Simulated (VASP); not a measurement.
# MgO in VASP: further runs, part 2 of 2

VASP 6.6.1.

## Step 3: Single point, PBE

Contents of INCAR:

```
SYSTEM = MgO
  PREC = Accurate
  ENCUT = 520
  EDIFF = 1E-6
  ISMEAR = 0
  SIGMA = 0.1
  LREAL = .FALSE.
  LASPH = .TRUE.
  NELM = 120
  ALGO = Normal
  ISIF = 2
  LWAVE = .FALSE.
  LCHARG = .FALSE.
  LDIPOL = .TRUE.
  IDIPOL = 3
  DIPOL = 0.5 0.5 0.500
  GGA = PE
  NBANDS = 11
  GGA_COMPAT = .FALSE.
  NELMDL = -8
```

Contents of KPOINTS:

```
regular mesh
0
G
  6 6 1
  0 0 0
```

Contents of POSCAR:

```
MgO
1.0
    3.5129064889      0.0000000000      0.0000000000
   -1.7564532445      3.0422662605      0.0000000000
    0.0000000000      0.0000000000     28.0000000000
Mg O
1 1
Direct
    0.3333333333      0.6666666667      0.5073928571
    0.6666666667      0.3333333333      0.4926071429
```

Potentials or basis: VASP PAW PBE potentials, release 64 (Mg, O).

On the command line:

```
$ cat potpaw_PBE.64/Mg/POTCAR potpaw_PBE.64/O/POTCAR > POTCAR
$ mpirun -np 1 vasp_std > vasp.out
```

OUTCAR:

```text
SYSTEM = MgO
   PREC = Accurate
   ENCUT = 520
   EDIFF = 1E-6
   ISMEAR = 0
   LREAL = .FALSE.
   LASPH = .TRUE.
   NELM = 120
   ISIF = 2
   GGA = PE
   NELMDL = -8

 ion  position               nearest neighbor table
   1  0.333  0.667  0.507-   2 2.07   2 2.07   2 2.07
   2  0.667  0.333  0.493-   1 2.07   1 2.07   1 2.07

  LATTYP: Found a hexagonal cell.
 ALAT       =     3.5129064889
 C/A-ratio  =     7.9706078395

  Lattice vectors:

 A1 = (   3.5129064889,   0.0000000000,   0.0000000000)
 A2 = (  -1.7564532445,   3.0422662605,   0.0000000000)
 A3 = (   0.0000000000,   0.0000000000,  28.0000000000)

Analysis of symmetry for initial positions (statically):
=====================================================================
 Subroutine PRICEL returns:
 Original cell was already a primitive cell.

 Routine SETGRP: Setting up the symmetry group for a
 hexagonal supercell.

 Subroutine GETGRP returns: Found  6 space group operations
 (whereof  6 operations were pure point group operations)
 out of a pool of 24 trial point group operations.

The static configuration has the point symmetry C_3v.

Analysis of symmetry for dynamics (positions and initial velocities):
=====================================================================
 Subroutine PRICEL returns:
 Original cell was already a primitive cell.

 Routine SETGRP: Setting up the symmetry group for a
 hexagonal supercell.

 Subroutine GETGRP returns: Found  6 space group operations
 (whereof  6 operations were pure point group operations)
 out of a pool of 24 trial point group operations.

The dynamic configuration has the point symmetry C_3v.

 Subroutine INISYM returns: Found  6 space group operations
 (whereof  6 operations are pure point group operations),
 and found     1 'primitive' translations

----------------------------------------------------------------------------------------

                                     Primitive cell

  volume of cell :     299.2415

  direct lattice vectors                    reciprocal lattice vectors
     3.512906489  0.000000000  0.000000000     0.284664566  0.164351164  0.000000000
    -1.756453245  3.042266260  0.000000000     0.000000000  0.328702327  0.000000000
     0.000000000  0.000000000 28.000000000     0.000000000  0.000000000  0.035714286

  length of vectors
     3.512906489  3.512906489 28.000000000     0.328702327  0.328702327  0.035714286

  position of ions in fractional coordinates (direct lattice)
     0.333333333  0.666666667  0.507392857
     0.666666667  0.333333333  0.492607143

  ion indices of the primitive-cell ions
   primitive index   ion index
                 1           1
                 2           2

----------------------------------------------------------------------------------------

 KPOINTS: regular mesh

Automatic generation of k-mesh.
 Grid dimensions read from file:
 generate k-points for:    6    6    1

 Generating k-lattice:

  Cartesian coordinates                     Fractional coordinates (reciprocal lattice)
[... 24 lines left out ...]
   k-points           NKPTS =      7   k-points in BZ     NKDIM =      7   number of bands    NBANDS=     11
   number of dos      NEDOS =    301   number of ions     NIONS =      2
   total plane-waves  NPLWV = 164640
   dimension x,y,z NGX =    28 NGY =   28 NGZ =  210
   dimension x,y,z NGXF=    56 NGYF=   56 NGZF=  420
   ions per type =               1   1
   NGX,Y,Z   is equivalent  to a cutoff of  13.25, 13.25, 12.47 a.u.
   NGXF,Y,Z  is equivalent  to a cutoff of  26.50, 26.50, 24.94 a.u.
 SYSTEM =  MgO
   PREC   = accura    normal or accurate (medium, high low for compatibility)
   ISTART =      0    job   : 0-new  1-cont  2-samecut
   ICHARG =      2    charge: 1-file 2-atom 10-const
   ISPIN  =      1    spin polarized calculation?
   LNONCOLLINEAR =      F non collinear calculations
   LSORBIT =      F    spin-orbit coupling
   LASPH  =      T    aspherical Exc in radial PAW
   ENCUT  =  520.0 eV  38.22 Ry    6.18 a.u.   6.53  6.53 52.06*2*pi/ulx,y,z
   NELM   =    120;   NELMIN=  2; NELMDL= -8     # of ELM steps
   EDIFF  = 0.1E-05   stopping-criterion for ELM
   LREAL  =      F    real-space projection
   EDIFFG = 0.1E-04   stopping-criterion for IOM
   NSW    =      0    number of steps for IOM
   IBRION =     -1    ionic relax: 0-MD 1-quasi-New 2-CG
   NFREE  =      0    steps in history (QN), initial steepest desc. (CG)
   ISIF   =      2    stress and relaxation
   ISYM   =      2    0-nonsym 1-usesym 2-fastsym
   POTIM  = 0.5000    time-step for ionic-motion
   TEBEG  =    0.0;   TEEND  =   0.0 temperature during run
   PSTRESS=    0.0 pullay stress
   NELECT =       8.0000    total number of electrons
   NUPDOWN=      -1.0000    fix difference up-down
   EMIN   =  10.00;   EMAX   =-10.00  energy-range for DOS
   EFERMI =   0.00;   METHOD = LEGACY
   ISMEAR =     0;   SIGMA  =   0.10  broadening in eV -4-tet -1-fermi 0-gaus
   EFERMI_NEDOS =   21; number of points for ismear=-14 and -15
   IALGO  =     38    algorithm
   IMIX   =      4    mixing-type and parameters
     AMIX     =   0.40;   BMIX     =  1.00
     AMIX_MAG =   1.60;   BMIX_MAG =  1.00
  volume/ion in A,a.u.               =     149.62      1009.69
  Fermi-wavevector in a.u.,A,eV,Ry     =   0.489513  0.925045  3.260268  0.239623
  Thomas-Fermi vector in A             =   1.491887
   LORBIT       =      0    0 simple, 1 ext, 2 COOP (PROOUT), +10 PAW based schemes
   GGA     = PE    functional components
   LHFCALC =     F    Hartree Fock is set to
   AEXX    =    0.0000 exact exchange contribution
   IVDW    =     0    specifies the selected vdW correction
   LEPSILON=     F    determine dielectric tensor
   LRPA    =     F    only Hartree local field effects (RPA)
 non-spin polarized calculation
 Gauss-broadening in eV      SIGMA  =   0.10
  energy-cutoff  :      520.00
  volume of cell :      299.24
 maximum number of plane-waves:      8205
 NGX is ok and might be reduce to    28
   NGX = 13   NGY = 13   NGZ =105

 number of electron       7.9999996 magnetization

 dipolmoment           0.000000      0.000000     -0.185173 electrons x Angstroem

 Free energy of the ion-electron system (eV)
  ---------------------------------------------------
  ext. energy  EPLUGINS =         0.00000000
  ---------------------------------------------------
  free energy    TOTEN  =       -10.26906529 eV

  energy without entropy =      -10.26906529  energy(sigma->0) =      -10.26906529

 E-fermi :  -4.6007     XC(G=0):  -1.3586

 val. band max:       -5.0309745868   @ k =   0.3333   0.3333   0.0000
 cond. band min:      -2.9388778436   @ k =   0.0000   0.0000   0.0000
 fundamental gap:      2.0920967432
 Fermi energy:        -4.6007112024

 k-point     1 :       0.0000    0.0000    0.0000
  band No.  band energies     occupation
      1     -20.0749      2.00000
      2      -6.0215      2.00000
      3      -5.2596      2.00000
      4      -5.2596      2.00000
      5      -2.9389      0.00000
      6      -1.0213      0.00000
      7      -0.5602      0.00000
      8       0.3072      0.00000
      9       1.1505      0.00000
     10       1.9634      0.00000
     11       2.2238      0.00000
[... 71 lines left out ...]
 k-point     7 :       0.3333    0.3333    0.0000
  band No.  band energies     occupation
      1     -19.7887      2.00000
      2      -6.4704      2.00000
      3      -6.4307      2.00000
      4      -5.0310      2.00000
      5       0.8688      0.00000
      6       1.5493      0.00000
      7       2.7651      0.00000
      8       4.3044      0.00000
      9       4.3662      0.00000
     10       4.5142      0.00000
     11       4.6925      0.00000

------------------------ aborting loop because EDIFF is reached ----------------------------------------

 vacuum level on the upper side and lower side of the slab       (xc-potential included)        -1.545         1.531

  FORCE on cell =-STRESS in cart. coord.  units (eV):
  Direction    XX          YY          ZZ          XY          YZ          ZX
  --------------------------------------------------------------------------------------
  -------------------------------------------------------------------------------------
  Total       -3.9043841     -3.9043841     -0.9023275      0.0000000      0.0000000     -0.0000000
  in kB      -20.9045720    -20.9045720     -4.8311768      0.0000000      0.0000000     -0.0000000
  external PRESSURE =     -15.5467736 kB  Pullay stress =       0.0000000 kB

 VOLUME and BASIS-vectors are now :
 -----------------------------------------------------------------------------
  energy-cutoff  :      520.00
  volume of cell :      299.24
      direct lattice vectors                 reciprocal lattice vectors
     3.512906489  0.000000000  0.000000000     0.284664566  0.164351164  0.000000000
    -1.756453245  3.042266260  0.000000000     0.000000000  0.328702327  0.000000000
     0.000000000  0.000000000 28.000000000     0.000000000  0.000000000  0.035714286

 POSITION                                       TOTAL-FORCE (eV/Angst)
 -----------------------------------------------------------------------------------
     -0.00000      2.02818     14.20700        -0.000000      0.000000     -2.151340
      1.75645      1.01409     13.79300         0.000000      0.000000      2.151340
 -----------------------------------------------------------------------------------
    total drift:                               -0.000000      0.000000     -0.000363

  FREE ENERGIE OF THE ION-ELECTRON SYSTEM (eV)
  ---------------------------------------------------
  free  energy   TOTEN  =       -10.2690652940 eV

  energy  without entropy=      -10.2690652940  energy(sigma->0) =      -10.26906529

 vacuum level on the upper side and lower side of the slab        -1.021         2.118
```

Wall time 63 s (1 thread of Intel Xeon 8259CL, shared host); peak memory 0.41 GiB.

What came out:

```
Free energy            : -10.2691 eV
Largest force          : 2.151 eV/Å
Band gap on the k mesh : 2.09 eV (least direct gap 2.32 eV)
```

Forces on the atoms (eV/Å):
```
Mg   0.000  0.000 -2.151
O    0.000  0.000  2.151
```

Levels at points of the mesh, in eV from the valence-band top:
| k point | band 1 | band 2 | band 3 | band 4 | band 5 | band 6 | band 7 | band 8 |
| --- | --- | --- | --- | --- | --- | --- | --- | --- |
| (0.00, 0.00, 0.00) | -15.04 | -0.99 | -0.23 | -0.23 | 2.09 | 4.01 | 4.47 | 5.34 |
| (0.50, 0.00, 0.00) | -14.79 | -1.99 | -0.49 | -0.10 | 5.09 | 5.86 | 8.01 | 8.08 |
